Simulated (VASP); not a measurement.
# CdTe (F-43m) in VASP: single point with PBE

Aim: the single point of CdTe with PBE.

All numbers are computed with VASP 6.6.1; they aren't measurements. Logs are shortened: lines on timing, memory, paths and dates and some standing lists are left out, and cuts for length are marked.

## (1) The cell of the first run

The structure is cubic, space group F-43m (No. 216). Conventional cell: a = 6.619 Å, b = 6.619 Å, c = 6.619 Å, α = 90.00°, β = 90.00°, γ = 90.00°. Within 3.8 Å of Cd (site symmetry -43m) lie 4 Te at 2.87 Å. Te (site symmetry -43m) has 4 Cd at 2.87 Å within 3.8 Å.

## (2) Single point, PBE, non-collinear spin, zero start, spin-orbit coupling

File INCAR:

```
PREC = Accurate ; ENCUT = 500
EDIFF = 1E-6 ; ISMEAR = 0
SIGMA = 0.02 ; LREAL = F
LASPH = T ; NELM = 200
ALGO = Normal ; ISIF = 2
LWAVE = F ; LCHARG = T
MAGMOM = 0 0 0 0 0 0 ; LORBIT = 11
LSORBIT = T ; GGA_COMPAT = F
LORBMOM = T ; GGA = PE
LVHAR = T ; NBANDS = 30
```

File KPOINTS:

```
regular mesh
0
Gamma
  10 10 10
```

File POSCAR:

```
CdTe
1.0
    0.0000000000      3.3096311561      3.3096311561
    3.3096311561      0.0000000000      3.3096311561
    3.3096311561      3.3096311561      0.0000000000
Cd Te
1 1
Direct
    0.0000000000      0.0000000000      0.0000000000
    0.7500000000      0.7500000000      0.7500000000
```

Potentials or basis: VASP PAW PBE potentials, release 64 (Cd, Te).

The run is started by

```sh
> cat potpaw_PBE.64/Cd/POTCAR potpaw_PBE.64/Te/POTCAR > POTCAR
> mpirun -np 1 vasp_ncl > vasp.out
```

OUTCAR:

```text
PREC = Accurate
   ENCUT = 500
   EDIFF = 1E-6
   ISMEAR = 0
   LREAL = F
   LASPH = T
   NELM = 200
   ISIF = 2
   LORBIT = 11
   LSORBIT = T
   GGA = PE

 ion  position               nearest neighbor table
   1  0.000  0.000  0.000-   2 2.87   2 2.87   2 2.87   2 2.87
   2  0.750  0.750  0.750-   1 2.87   1 2.87   1 2.87   1 2.87

  LATTYP: Found a face centered cubic cell.
 ALAT       =     6.6192623122

  Lattice vectors:

 A1 = (   0.0000000000,   3.3096311561,   3.3096311561)
 A2 = (   3.3096311561,   0.0000000000,   3.3096311561)
 A3 = (   3.3096311561,   3.3096311561,   0.0000000000)

Analysis of symmetry for initial positions (statically):
=====================================================================
 Subroutine PRICEL returns:
 Original cell was already a primitive cell.

 Routine SETGRP: Setting up the symmetry group for a
 face centered cubic supercell.

 Subroutine GETGRP returns: Found 24 space group operations
 (whereof 24 operations were pure point group operations)
 out of a pool of 48 trial point group operations.

The static configuration has the point symmetry T_d .

Analysis of symmetry for dynamics (positions and initial velocities):
=====================================================================
 Subroutine PRICEL returns:
 Original cell was already a primitive cell.

 Routine SETGRP: Setting up the symmetry group for a
 face centered cubic supercell.

 Subroutine GETGRP returns: Found 24 space group operations
 (whereof 24 operations were pure point group operations)
 out of a pool of 48 trial point group operations.

The dynamic configuration has the point symmetry T_d .

Analysis of structural, dynamic, and magnetic symmetry:
=====================================================================
 Subroutine PRICEL returns:
 Original cell was already a primitive cell.

 Routine SETGRP: Setting up the symmetry group for a
 face centered cubic supercell.

 Subroutine GETGRP returns: Found 24 space group operations
 (whereof 24 operations were pure point group operations)
 out of a pool of 48 trial point group operations.

The overall configuration has the point symmetry T_d .

 Subroutine INISYM returns: Found 24 space group operations
 (whereof 24 operations are pure point group operations),
 and found     1 'primitive' translations

----------------------------------------------------------------------------------------

                                     Primitive cell

  volume of cell :      72.5051

  direct lattice vectors                    reciprocal lattice vectors
     0.000000000  3.309631156  3.309631156    -0.151074236  0.151074236  0.151074236
     3.309631156  0.000000000  3.309631156     0.151074236 -0.151074236  0.151074236
     3.309631156  3.309631156  0.000000000     0.151074236  0.151074236 -0.151074236

  length of vectors
     4.680525267  4.680525267  4.680525267     0.261668253  0.261668253  0.261668253

  position of ions in fractional coordinates (direct lattice)
     0.000000000  0.000000000  0.000000000
     0.750000000  0.750000000  0.750000000

  ion indices of the primitive-cell ions
   primitive index   ion index
                 1           1
                 2           2

----------------------------------------------------------------------------------------

 KPOINTS: regular mesh

Automatic generation of k-mesh.
 Grid dimensions read from file:
 generate k-points for:   10   10   10

 Generating k-lattice:

  Cartesian coordinates                     Fractional coordinates (reciprocal lattice)
    -0.015107424  0.015107424  0.015107424     0.100000000  0.000000000  0.000000000
     0.015107424 -0.015107424  0.015107424     0.000000000  0.100000000  0.000000000
     0.015107424  0.015107424 -0.015107424     0.000000000  0.000000000  0.100000000

[... 97 lines left out ...]

 number of electron      18.0000006 magnetization       0.0000000      0.0000000      0.0000000

 number of electron      18.0000006 magnetization       0.0000000     -0.0000000     -0.0000000

 Free energy of the ion-electron system (eV)
  ---------------------------------------------------
  ext. energy  EPLUGINS =         0.00000000
  ---------------------------------------------------
  free energy    TOTEN  =        -4.94039469 eV

  energy without entropy =       -4.94039469  energy(sigma->0) =       -4.94039469

 E-fermi :   2.1503     XC(G=0):  -8.3075

 val. band max:        2.0601953844   @ k =   0.0000   0.0000   0.0000
 cond. band min:       2.3765784562   @ k =   0.0000   0.0000   0.0000
 fundamental gap:      0.3163830718
 Fermi energy:         2.1503064053

 k-point     1 :       0.0000    0.0000    0.0000
  band No.  band energies     occupation
      1      -9.0321      1.00000
      2      -9.0321      1.00000
      3      -6.6209      1.00000
      4      -6.6209      1.00000
      5      -6.6209      1.00000
      6      -6.6209      1.00000
[... 781 lines left out ...]
     29      10.3008      0.00000
     30      10.3411      0.00000

 [... further k-points ...]

------------------------ aborting loop because EDIFF is reached ----------------------------------------

  FORCE on cell =-STRESS in cart. coord.  units (eV):
  Direction    XX          YY          ZZ          XY          YZ          ZX
  --------------------------------------------------------------------------------------
  -------------------------------------------------------------------------------------
  Total        0.0613260      0.0613260      0.0613260     -0.0000000      0.0000000      0.0000000
  in kB        1.3551480      1.3551480      1.3551480     -0.0000000      0.0000000      0.0000000
  external PRESSURE =       1.3551480 kB  Pullay stress =       0.0000000 kB

 VOLUME and BASIS-vectors are now :
 -----------------------------------------------------------------------------
  energy-cutoff  :      500.00
  volume of cell :       72.51
      direct lattice vectors                 reciprocal lattice vectors
     0.000000000  3.309631156  3.309631156    -0.151074236  0.151074236  0.151074236
     3.309631156  0.000000000  3.309631156     0.151074236 -0.151074236  0.151074236
     3.309631156  3.309631156  0.000000000     0.151074236  0.151074236 -0.151074236

 POSITION                                       TOTAL-FORCE (eV/Angst)
 -----------------------------------------------------------------------------------
      0.00000      0.00000      0.00000         0.000000      0.000000      0.000000
      4.96445      4.96445      4.96445        -0.000000     -0.000000     -0.000000
 -----------------------------------------------------------------------------------
    total drift:                                0.000000      0.000000      0.000000

  FREE ENERGIE OF THE ION-ELECTRON SYSTEM (eV)
  ---------------------------------------------------
  free  energy   TOTEN  =        -4.9403946899 eV

  energy  without entropy=       -4.9403946899  energy(sigma->0) =       -4.94039469

 orbital moment (x)

 # of ion     p       d       tot
 ----------------------------------------
  1         0.000  -0.000  -0.000
  2        -0.000  -0.000  -0.000
 ----------------------------------------
            0.000  -0.000  -0.000

 orbital moment (y)

 # of ion     p       d       tot
 ----------------------------------------
  1        -0.000   0.000   0.000
  2        -0.000   0.000  -0.000
 ----------------------------------------
           -0.000   0.000   0.000

 orbital moment (z)

 # of ion     p       d       tot
 ----------------------------------------
  1         0.000   0.000   0.000
  2         0.000  -0.000  -0.000
 ----------------------------------------
            0.000  -0.000   0.000

 Spin-Orbit-Coupling matrix elements

 Ion:    1  E_soc:     -0.0593294
 l=   1
     0.0000000    -0.0029570    -0.0029570
    -0.0029570     0.0000000    -0.0029570
    -0.0029570    -0.0029570     0.0000000
 l=   2
     0.0000000    -0.0013844     0.0000000    -0.0013844    -0.0055469
    -0.0013844     0.0000000    -0.0041601    -0.0013844    -0.0013867
     0.0000000    -0.0041601     0.0000000    -0.0041601     0.0000000
    -0.0013844    -0.0013844    -0.0041601     0.0000000    -0.0013867
    -0.0055469    -0.0013867     0.0000000    -0.0013867     0.0000000
 l=   3
     0.0000000     0.0000000     0.0000000     0.0000000     0.0000000     0.0000000     0.0000000
     0.0000000     0.0000000     0.0000000     0.0000000     0.0000000     0.0000000     0.0000000
     0.0000000     0.0000000     0.0000000     0.0000000     0.0000000     0.0000000     0.0000000
     0.0000000     0.0000000     0.0000000     0.0000000     0.0000000     0.0000000     0.0000000
     0.0000000     0.0000000     0.0000000     0.0000000     0.0000000     0.0000000     0.0000000
     0.0000000     0.0000000     0.0000000     0.0000000     0.0000000     0.0000000     0.0000000
     0.0000000     0.0000000     0.0000000     0.0000000     0.0000000     0.0000000     0.0000000

 Ion:    2  E_soc:     -0.1986296
 l=   1
     0.0000000    -0.0330403    -0.0330403
    -0.0330403     0.0000000    -0.0330403
    -0.0330403    -0.0330403     0.0000000
 l=   2
     0.0000000    -0.0000273     0.0000000    -0.0000273    -0.0000374
    -0.0000273     0.0000000    -0.0000280    -0.0000273    -0.0000093
     0.0000000    -0.0000280     0.0000000    -0.0000280     0.0000000
    -0.0000273    -0.0000273    -0.0000280     0.0000000    -0.0000093
    -0.0000374    -0.0000093     0.0000000    -0.0000093     0.0000000
 l=   3
     0.0000000     0.0000000     0.0000000     0.0000000     0.0000000     0.0000000     0.0000000
     0.0000000     0.0000000     0.0000000     0.0000000     0.0000000     0.0000000     0.0000000
     0.0000000     0.0000000     0.0000000     0.0000000     0.0000000     0.0000000     0.0000000
     0.0000000     0.0000000     0.0000000     0.0000000     0.0000000     0.0000000     0.0000000
     0.0000000     0.0000000     0.0000000     0.0000000     0.0000000     0.0000000     0.0000000
     0.0000000     0.0000000     0.0000000     0.0000000     0.0000000     0.0000000     0.0000000
     0.0000000     0.0000000     0.0000000     0.0000000     0.0000000     0.0000000     0.0000000

 total charge

# of ion       s       p       d       tot
------------------------------------------
    1        0.464   0.283   9.532  10.280
    2        1.354   2.031   0.018   3.402
--------------------------------------------------
tot          1.818   2.314   9.550  13.682

 magnetization (x)

# of ion       s       p       d       tot
------------------------------------------
    1       -0.000  -0.000   0.000  -0.000
    2        0.000   0.000   0.000   0.000
--------------------------------------------------
tot         -0.000  -0.000   0.000  -0.000

 magnetization (y)

# of ion       s       p       d       tot
------------------------------------------
    1       -0.000   0.000   0.000  -0.000
    2        0.000   0.000   0.000   0.000
--------------------------------------------------
tot         -0.000   0.000   0.000  -0.000

 magnetization (z)

# of ion       s       p       d       tot
------------------------------------------
    1        0.000  -0.000  -0.000   0.000
    2        0.000  -0.000   0.000   0.000
--------------------------------------------------
tot          0.000  -0.000  -0.000   0.000
```

Run time: 9 min. Hardware: 1 thread of Oxide Virtual Turin-like, shared host; peak memory 0.49 GiB.

Results:

| Quantity | Value |
| --- | --- |
| Free energy | -4.9404 eV |
| Pressure | 0.1 GPa |
| Net moment | 0.00 μB per cell |
| Valence electrons inside the program's atomic spheres | Cd 10.28; Te 3.40 |

Moments on the atoms (μB; x, y, z):
```
Cd  0.00 0.00 0.00
Te  0.00 0.00 0.00
```
